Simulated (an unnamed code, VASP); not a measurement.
## Al5As in VASP and in the unnamed code

The input INCAR:

```
SYSTEM = Al5As
PREC = Accurate
ENCUT = 520
EDIFF = 1E-6
ISMEAR = 0
SIGMA = 0.1
LREAL = .False.
LASPH = .True.
NELM = 80
ALGO = Normal
ISIF = 2
LWAVE = .False.
LCHARG = .False.
GGA = PE
NBANDS = 19
```

Contents of KPOINTS:

```
regular mesh
0
Gamma
  6 6 4
  0 0 0
```

The input POSCAR:

```
Al5As
1.0
    4.0864246200      0.0000000000      0.0000000000
   -2.0432123100      3.5389475300      0.0000000000
    0.0000000000      0.0000000000      7.1391072700
Al As
5 1
Direct
    0.3333333300      0.6666666700      0.0000000000
    0.3333333300      0.6666666700      0.2842837800
    0.3333333300      0.6666666700      0.7157162200
    0.6666666700      0.3333333300      0.0000000000
    0.3333333300      0.6666666700      0.5000000000
    0.6666666700      0.3333333300      0.5000000000
```

Input for the unnamed code:

```yaml
crystal:
  lattice:
    - [4.08642462, 0.0, 0.0]
    - [-2.04321231, 3.53894753, 0.0]
    - [0.0, 0.0, 7.13910727]
  atoms:
    - { symbol: Al, position: [0.33333333, 0.66666667, 0.0] }
    - { symbol: Al, position: [0.33333333, 0.66666667, 0.28428378] }
    - { symbol: Al, position: [0.33333333, 0.66666667, 0.71571622] }
    - { symbol: Al, position: [0.66666667, 0.33333333, 0.0] }
    - { symbol: Al, position: [0.33333333, 0.66666667, 0.5] }
    - { symbol: As, position: [0.66666667, 0.33333333, 0.5] }
basis:
  ecutwfc: 420
kpoints:
  mp_grid: { grid: [6, 6, 4] }
hamiltonian:
  xc: pbe
scf:
  occupations: { method: gaussian, width: 0.1 }
  lower_state_search: "off"
output:
  forces: true
  stress: true
  eigenvalues: true
```

Alike in both runs: task single point; functional PBE; k mesh 6 × 6 × 4; occupations gaussian, width 0.1 eV; no spin polarisation.

```csv
,VASP,unnamed code
version,VASP 6.6.1,unnamed code
potentials or method,"VASP PAW PBE potentials, release 64 (Al, As)","scalar-relativistic, plane waves, PAW"
plane-wave cutoff (eV),520,420
valence electrons in the cell,20,30
```

|  | VASP | unnamed code | unnamed code less VASP |
| --- | --- | --- | --- |
| gap on the k mesh at the Fermi level (eV) | none | none | - |
| rms of the force components (eV/Å) | 8.733 | 8.741 | +0.0076 |

Atom by atom the forces differ by 0.008 eV/Å (rms over components). A gap of «none» marks a metal or a gap that the smearing closes. VASP's potentials hold 20 valence electrons a cell and the unnamed code's 30, so a difference there can come from the potentials and not from the codes.

Run times:

|  | VASP | unnamed code |
| --- | --- | --- |
| wall time | not given | 4.6 s |
| run on | 1 core | 1 thread |
| processor | Intel Xeon Platinum 8488C (Sapphire Rapids) | Arm Neoverse V1 |
| launch command | `mpirun -np 1 vasp_std > vasp.out` | `dft run input.yaml --threads 1 --pin off --max-ram 2560MiB --backend cpu --events-out ev --progress --plain --runs-dir out` |

Each time is that of a single run on a host shared with other jobs, which can slow it. A time includes anything else that the run computed. The unnamed code was a development build. These times show the scale of the cost.
